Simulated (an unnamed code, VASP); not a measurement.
# Two plane-wave programs on PF2

```
P F
1.0
     0.00000    3.19235    3.19235
     3.19235    0.00000    3.19235
     3.19235    3.19235    0.00000
P F
2 4
Direct
  0.00000 0.00000 0.00000
  0.25000 0.25000 0.25000
  0.62500 0.62500 0.62500
  0.12500 0.62500 0.62500
  0.62500 0.62500 0.12500
  0.62500 0.12500 0.62500
```

Change from the starting cell: species swapped into the YbNi2 type (Fd-3m, No. 227).

Alike in both runs: functional PBE; dispersion D3(BJ); k mesh 4 × 4 × 4; occupations gaussian, width 0.1 eV; collinear spin.

The unnamed code relaxed the structure, and its values are those at the end. VASP's run is a single point on that final structure, the one shown.

```csv
,VASP,unnamed code
version,VASP 6.6.1,unnamed code
potentials or method,"VASP PAW PBE potentials, release 64 (P, F)","scalar-relativistic, plane waves, PAW"
plane-wave cutoff (eV),520,420
valence electrons in the cell,38,38
```

The unnamed code gave:

- gap on the k mesh at the Fermi level (eV): none
- pressure (GPa): 0.0
- net moment per atom (μB): 0.15
- size of the moment on the site where the two differ most (μB): 0.23

Q: Estimate VASP's values.

A: gap on the k mesh at the Fermi level (eV): none; pressure (GPa): -0.4; net moment per atom (μB): 0.15; size of the moment on the site where the two differ most (μB): 0.22.

Site moments also hang on the region over which each program counts them. A gap of «none» marks a metal or a gap that the smearing closes.

The k mesh is coarse, so the values compare programs but aren't converged.

Run times:

- unnamed code: 31 s of wall time on 1 thread of an Intel Xeon at 2.7 GHz, started by `dft run input.yaml --threads 1 --pin off --max-ram 2560MiB --backend cpu --events-out ev --progress --plain --runs-dir out`.

Each run was timed once on a shared host, so it is rough. The unnamed code's time covers its whole relaxation, of 7 steps. The unnamed code was a development build.
